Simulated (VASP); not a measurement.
# Si16C in VASP: single point with PBE

Aim: the single point of Si16C with PBE.

Program: VASP 6.6.1. These are calculated values, not measurements. Logs are shortened: lines on timing, memory, paths and dates and some standing lists are left out, and cuts for length are marked.

## (1) The cell of the first run

The cell holds a slab with vacuum, 17 atoms: a = 7.702 Å, b = 6.365 Å, c = 19.753 Å, α = 90.00°, β = 90.00°, γ = 90.00°.

## (2) Single point, PBE, collinear spin

Contents of INCAR:

```
ALGO = Normal
DIPOL = 0.5 0.5 0.322
EDIFF = 1E-6
ENCUT = 520
GGA = PE
IDIPOL = 3
ISIF = 2
ISMEAR = 0
ISPIN = 2
KPAR = 4
LASPH = T
LCHARG = T
LDIPOL = T
LORBIT = 11
LREAL = Auto
LVACPOTAV = T
LVHAR = T
LWAVE = F
MAGMOM = 0 0 0 0 0 0 0 0 0 0 0 0 0 0 0 0 2
NBANDS = 52
NELM = 150
PREC = Accurate
SIGMA = 0.05
```

Contents of KPOINTS:

```
k-points
0
Gamma
  4 4 1
```

Contents of POSCAR:

```
Si16C
1.0
    7.7021643869      0.0000000000      0.0000000000
    0.0000000000      6.3646811531      0.0000000000
    0.0000000000      0.0000000000     19.7525434939
Si C
16 1
Direct
    0.0000000000      0.9370679262      0.2025055660
    0.5000000000      0.9370679262      0.2025055660
    0.0000000000      0.5629320738      0.2025055660
    0.5000000000      0.5629320738      0.2025055660
    0.2500000000      0.4370679262      0.2587875163
    0.7500000000      0.4370679262      0.2587875163
    0.2500000000      0.0629320738      0.2587875163
    0.7500000000      0.0629320738      0.2587875163
    0.2500000000      0.9333044689      0.3720589473
    0.7500000000      0.9333044689      0.3720589473
    0.2500000000      0.5666955311      0.3720589473
    0.7500000000      0.5666955311      0.3720589473
    0.0000000000      0.4259907553      0.4177964978
    0.5000000000      0.4259907553      0.4177964978
    0.0000000000      0.0740092447      0.4177964978
    0.5000000000      0.0740092447      0.4177964978
    0.1666666667      0.9259907553      0.4613504369
```

Potentials or basis: VASP PAW PBE potentials, release 64 (Si, C).

The run is started by

```console
$ cat potpaw_PBE.64/Si/POTCAR potpaw_PBE.64/C/POTCAR > POTCAR
$ mpirun -np 4 vasp_std > vasp.out
```

OUTCAR:

```text
EDIFF = 1E-6
   ENCUT = 520
   GGA = PE
   ISIF = 2
   ISMEAR = 0
   ISPIN = 2
   LASPH = T
   LORBIT = 11
   LREAL = Auto
   NELM = 150
   PREC = Accurate

 ion  position               nearest neighbor table
   1  0.000  0.937  0.203-   7 2.36   8 2.36   3 2.38
   2  0.500  0.937  0.203-   7 2.36   8 2.36   4 2.38
   3  0.000  0.563  0.203-   5 2.36   6 2.36   1 2.38
   4  0.500  0.563  0.203-   5 2.36   6 2.36   2 2.38
   5  0.250  0.437  0.259-   3 2.36   4 2.36   7 2.38  11 2.38
   6  0.750  0.437  0.259-   3 2.36   4 2.36   8 2.38  12 2.38
   7  0.250  0.063  0.259-   1 2.36   2 2.36   5 2.38   9 2.38
   8  0.750  0.063  0.259-   1 2.36   2 2.36   6 2.38  10 2.38
   9  0.250  0.933  0.372-  17 1.88  16 2.31  15 2.31  11 2.33   7 2.38
  10  0.750  0.933  0.372-  15 2.31  16 2.31  12 2.33   8 2.38
  11  0.250  0.567  0.372-  13 2.31  14 2.31   9 2.33   5 2.38
  12  0.750  0.567  0.372-  13 2.31  14 2.31  10 2.33   6 2.38
  13  0.000  0.426  0.418-  15 2.24  12 2.31  11 2.31
  14  0.500  0.426  0.418-  16 2.24  12 2.31  11 2.31
  15  0.000  0.074  0.418-  17 1.81  13 2.24   9 2.31  10 2.31
  16  0.500  0.074  0.418-  14 2.24  10 2.31   9 2.31
  17  0.167  0.926  0.461-  15 1.81   9 1.88

  LATTYP: Found a simple orthorhombic cell.
 ALAT       =     6.3646811531
 B/A-ratio  =     1.2101414355
 C/A-ratio  =     3.1034615904

  Lattice vectors:

 A1 = (   0.0000000000,  -6.3646811531,   0.0000000000)
 A2 = (   7.7021643869,   0.0000000000,   0.0000000000)
 A3 = (   0.0000000000,   0.0000000000,  19.7525434939)

Analysis of symmetry for initial positions (statically):
=====================================================================
 Subroutine PRICEL returns:
 Original cell was already a primitive cell.

 Routine SETGRP: Setting up the symmetry group for a
 simple orthorhombic supercell.

 Subroutine GETGRP returns: Found  1 space group operations
 (whereof  1 operations were pure point group operations)
 out of a pool of  8 trial point group operations.

The static configuration has the point symmetry C_1 .

Analysis of symmetry for dynamics (positions and initial velocities):
=====================================================================
 Subroutine PRICEL returns:
 Original cell was already a primitive cell.

 Routine SETGRP: Setting up the symmetry group for a
 simple orthorhombic supercell.

 Subroutine GETGRP returns: Found  1 space group operations
 (whereof  1 operations were pure point group operations)
 out of a pool of  8 trial point group operations.

The dynamic configuration has the point symmetry C_1 .

Analysis of structural, dynamic, and magnetic symmetry:
=====================================================================
 Subroutine PRICEL returns:
 Original cell was already a primitive cell.

 Routine SETGRP: Setting up the symmetry group for a
 simple orthorhombic supercell.

 Subroutine GETGRP returns: Found  1 space group operations
 (whereof  1 operations were pure point group operations)
 out of a pool of  8 trial point group operations.

The overall configuration has the point symmetry C_1 .

 Subroutine INISYM returns: Found  1 space group operations
 (whereof  1 operations are pure point group operations),
 and found     1 'primitive' translations

----------------------------------------------------------------------------------------

                                     Primitive cell

  volume of cell :     968.3056

  direct lattice vectors                    reciprocal lattice vectors
     7.702164387  0.000000000  0.000000000     0.129833635  0.000000000  0.000000000
     0.000000000  6.364681153  0.000000000     0.000000000  0.157117061  0.000000000
     0.000000000  0.000000000 19.752543494     0.000000000  0.000000000  0.050626391

  length of vectors
     7.702164387  6.364681153 19.752543494     0.129833635  0.157117061  0.050626391

  position of ions in fractional coordinates (direct lattice)
[... 80 lines left out ...]
   dimension x,y,z NGXF=   120 NGYF=   96 NGZF=  300
   ions per type =              16   1
   NGX,Y,Z   is equivalent  to a cutoff of  12.95, 12.54, 12.62 a.u.
   NGXF,Y,Z  is equivalent  to a cutoff of  25.90, 25.08, 25.25 a.u.
 SYSTEM =  unknown system
   PREC   = accura    normal or accurate (medium, high low for compatibility)
   ISTART =      0    job   : 0-new  1-cont  2-samecut
   ICHARG =      2    charge: 1-file 2-atom 10-const
   ISPIN  =      2    spin polarized calculation?
   LNONCOLLINEAR =      F non collinear calculations
   LSORBIT =      F    spin-orbit coupling
   LASPH  =      T    aspherical Exc in radial PAW
   ENCUT  =  520.0 eV  38.22 Ry    6.18 a.u.  14.32 11.83 36.73*2*pi/ulx,y,z
   NELM   =    150;   NELMIN=  2; NELMDL= -5     # of ELM steps
   EDIFF  = 0.1E-05   stopping-criterion for ELM
   LREAL  =      T    real-space projection
   EDIFFG = 0.1E-04   stopping-criterion for IOM
   NSW    =      0    number of steps for IOM
   IBRION =     -1    ionic relax: 0-MD 1-quasi-New 2-CG
   NFREE  =      0    steps in history (QN), initial steepest desc. (CG)
   ISIF   =      2    stress and relaxation
   ISYM   =      2    0-nonsym 1-usesym 2-fastsym
   POTIM  = 0.5000    time-step for ionic-motion
   TEBEG  =    0.0;   TEEND  =   0.0 temperature during run
   PSTRESS=    0.0 pullay stress
   NELECT =      68.0000    total number of electrons
   NUPDOWN=      -1.0000    fix difference up-down
   EMIN   =  10.00;   EMAX   =-10.00  energy-range for DOS
   EFERMI =   0.00;   METHOD = LEGACY
   ISMEAR =     0;   SIGMA  =   0.05  broadening in eV -4-tet -1-fermi 0-gaus
   EFERMI_NEDOS =   21; number of points for ismear=-14 and -15
   IALGO  =     38    algorithm
   IMIX   =      4    mixing-type and parameters
     AMIX     =   0.40;   BMIX     =  1.00
     AMIX_MAG =   1.60;   BMIX_MAG =  1.00
  volume/ion in A,a.u.               =      56.96       384.38
  Fermi-wavevector in a.u.,A,eV,Ry     =   0.675420  1.276358  6.206864  0.456192
  Thomas-Fermi vector in A             =   1.752430
   LORBIT       =     11    0 simple, 1 ext, 2 COOP (PROOUT), +10 PAW based schemes
   GGA     = PE    functional components
   LHFCALC =     F    Hartree Fock is set to
   AEXX    =    0.0000 exact exchange contribution
   IVDW    =     0    specifies the selected vdW correction
   LEPSILON=     F    determine dielectric tensor
   LRPA    =     F    only Hartree local field effects (RPA)
 spin polarized calculation
 Gauss-broadening in eV      SIGMA  =   0.05
  energy-cutoff  :      520.00
  volume of cell :      968.31
 maximum number of plane-waves:     26115
 NGX is ok and might be reduce to    60

 dipolmoment           0.000000      0.000000     -0.334677 electrons x Angstroem

 number of electron      67.9999999 magnetization       0.0008191

 dipolmoment           0.000000      0.000000      0.071420 electrons x Angstroem

 Free energy of the ion-electron system (eV)
  ---------------------------------------------------
  ext. energy  EPLUGINS =         0.00000000
  ---------------------------------------------------
  free energy    TOTEN  =       -84.10101515 eV

  energy without entropy =      -84.09198374  energy(sigma->0) =      -84.09649945

 E-fermi :  -1.2606     XC(G=0):  -3.9657

 val. band max:       -1.2746739756   @ k =   0.2500   0.5000   0.0000
 cond. band min:      -1.2208815815   @ k =   0.5000   0.5000   0.0000
 fundamental gap:      0.0537923941
 Fermi energy:        -1.2606451011

 spin component 1

 k-point     1 :       0.0000    0.0000    0.0000
  band No.  band energies     occupation
      1     -14.1769      1.00000
      2     -12.3898      1.00000
      3     -11.4211      1.00000
      4     -11.0198      1.00000
      5     -10.4860      1.00000
      6      -9.9922      1.00000
[... 479 lines left out ...]
     45       2.0288      0.00000
     46       2.1492      0.00000
 Fermi energy:        -1.2606451011

 spin component 2

 k-point     1 :       0.0000    0.0000    0.0000
  band No.  band energies     occupation
      1     -14.1768      1.00000
      2     -12.3897      1.00000
      3     -11.4211      1.00000
      4     -11.0198      1.00000
      5     -10.4860      1.00000
      6      -9.9921      1.00000
[... 479 lines left out ...]
     45       2.0288      0.00000
     46       2.1493      0.00000
 [bands above 46 left out]

------------------------ aborting loop because EDIFF is reached ----------------------------------------

  FORCE on cell =-STRESS in cart. coord.  units (eV):
  Direction    XX          YY          ZZ          XY          YZ          ZX
  --------------------------------------------------------------------------------------
  -------------------------------------------------------------------------------------
  Total        4.9887431     -0.3425335     -1.0956915     -2.0192018      1.0591552     -0.3092073
  in kB        8.2544712     -0.5667626     -1.8129525     -3.3410105      1.7524988     -0.5116204
  external PRESSURE =       1.9582520 kB  Pullay stress =       0.0000000 kB

 VOLUME and BASIS-vectors are now :
 -----------------------------------------------------------------------------
  energy-cutoff  :      520.00
  volume of cell :      968.31
      direct lattice vectors                 reciprocal lattice vectors
     7.702164387  0.000000000  0.000000000     0.129833635  0.000000000  0.000000000
     0.000000000  6.364681153  0.000000000     0.000000000  0.157117061  0.000000000
     0.000000000  0.000000000 19.752543494     0.000000000  0.000000000  0.050626391

 POSITION                                       TOTAL-FORCE (eV/Angst)
 -----------------------------------------------------------------------------------
      0.00000      5.96414      4.00000        -0.058375     -0.710683      0.630558
      3.85108      5.96414      4.00000        -0.031229     -0.601752      0.471533
      0.00000      3.58288      4.00000         0.037257      0.655954      0.489355
      3.85108      3.58288      4.00000        -0.080455      0.665928      0.657193
      1.92554      2.78180      5.11171         0.025717      0.038057     -0.802764
      5.77662      2.78180      5.11171         0.038827     -0.028661     -0.615937
[... 9 lines left out ...]
      3.85108      0.47105      8.25254        -0.105340      0.079134     -0.010190
      1.28369      5.89364      9.11284        -0.121555     -0.046881      0.004606
 -----------------------------------------------------------------------------------
    total drift:                               -0.000217      0.005912     -0.033248

  FREE ENERGIE OF THE ION-ELECTRON SYSTEM (eV)
  ---------------------------------------------------
  free  energy   TOTEN  =       -84.1010151507 eV

  energy  without entropy=      -84.0919837402  energy(sigma->0) =      -84.09649945

 vacuum level on the upper side and lower side of the slab         3.770         3.506

 total charge

# of ion       s       p       d       tot
------------------------------------------
    1        0.797   0.830   0.000   1.628
    2        0.791   0.838   0.000   1.629
    3        0.795   0.834   0.000   1.629
    4        0.797   0.830   0.000   1.626
    5        0.770   0.883   0.000   1.653
    6        0.766   0.885   0.000   1.651
[... 9 lines left out ...]
   16        0.795   0.873   0.000   1.668
   17        0.970   1.297   0.000   2.267
--------------------------------------------------
tot         13.407  15.515   0.000  28.922

 magnetization (x)

# of ion       s       p       d       tot
------------------------------------------
    1       -0.000  -0.000   0.000  -0.000
    2       -0.000  -0.000   0.000  -0.000
    3        0.000   0.000   0.000   0.000
    4        0.000   0.000   0.000   0.000
    5        0.000   0.000   0.000   0.000
    6        0.000  -0.000   0.000   0.000
[... 9 lines left out ...]
   16        0.000   0.000   0.000   0.000
   17        0.000   0.000   0.000   0.000
--------------------------------------------------
tot          0.000   0.000   0.000   0.000
```

Run time: 36 min. Hardware: 4 MPI ranks of Oxide Virtual Turin-like, shared host; peak memory 1.6 GiB.

Results:

- Free energy: -84.1010 eV
- Largest force: 1.776 eV/Å
- Band gap on the k mesh: zero (filled and empty bands overlap)
- Net moment: 0.00 μB per cell
- Valence electrons inside the program's atomic spheres: Si 1.63, 1.65, 1.71, 1.69, 1.67, 1.68, 1.74 (each value once); C 2.27

Forces on the atoms (eV/Å):
```
Si  -0.058 -0.711  0.631
Si  -0.031 -0.602  0.472
Si   0.037  0.656  0.489
Si  -0.080  0.666  0.657
Si   0.026  0.038 -0.803
Si   0.039 -0.029 -0.616
Si  -0.128  0.004 -0.545
Si  -0.085 -0.012 -0.463
Si   1.454 -0.802 -0.630
Si  -0.137 -0.268 -0.291
Si   0.000 -0.136 -0.003
Si   0.052 -0.076 -0.034
Si   0.030  0.768  0.102
Si  -0.088  0.078  0.005
Si  -0.802  0.393  1.034
Si  -0.105  0.079 -0.010
C   -0.122 -0.047  0.005
```

Levels at points of the mesh, in eV from the Fermi level:
Spin up:
```
           k point  band 30  band 31  band 32  band 33  band 34  band 35  band 36  band 37  band 38  band 39
(0.00, 0.00, 0.00)    -0.97    -0.72    -0.54    -0.26    -0.20    -0.06     0.18     0.69     1.26     1.62
(0.50, 0.00, 0.00)    -1.45    -1.03    -0.69    -0.43     0.13     0.45     0.76     0.79     1.23     1.78
(0.00, 0.50, 0.00)    -1.12    -1.10    -0.81    -0.76    -0.32    -0.16     0.22     0.46     0.79     1.21
(0.50, 0.50, 0.00)    -1.14    -0.64    -0.52    -0.39    -0.23     0.04     0.19     0.32     0.63     1.55
```
Spin down:
```csv
k point,band 30,band 31,band 32,band 33,band 34,band 35,band 36,band 37,band 38,band 39
"(0.00, 0.00, 0.00)",-0.97,-0.72,-0.54,-0.26,-0.20,-0.06,0.18,0.69,1.26,1.62
"(0.50, 0.00, 0.00)",-1.45,-1.03,-0.69,-0.43,0.13,0.45,0.76,0.79,1.23,1.78
"(0.00, 0.50, 0.00)",-1.12,-1.10,-0.81,-0.76,-0.32,-0.16,0.22,0.46,0.79,1.21
"(0.50, 0.50, 0.00)",-1.14,-0.64,-0.52,-0.39,-0.23,0.04,0.19,0.32,0.63,1.55
```

The gap in the log of VASP goes by the Fermi energy; the results here count the filled bands.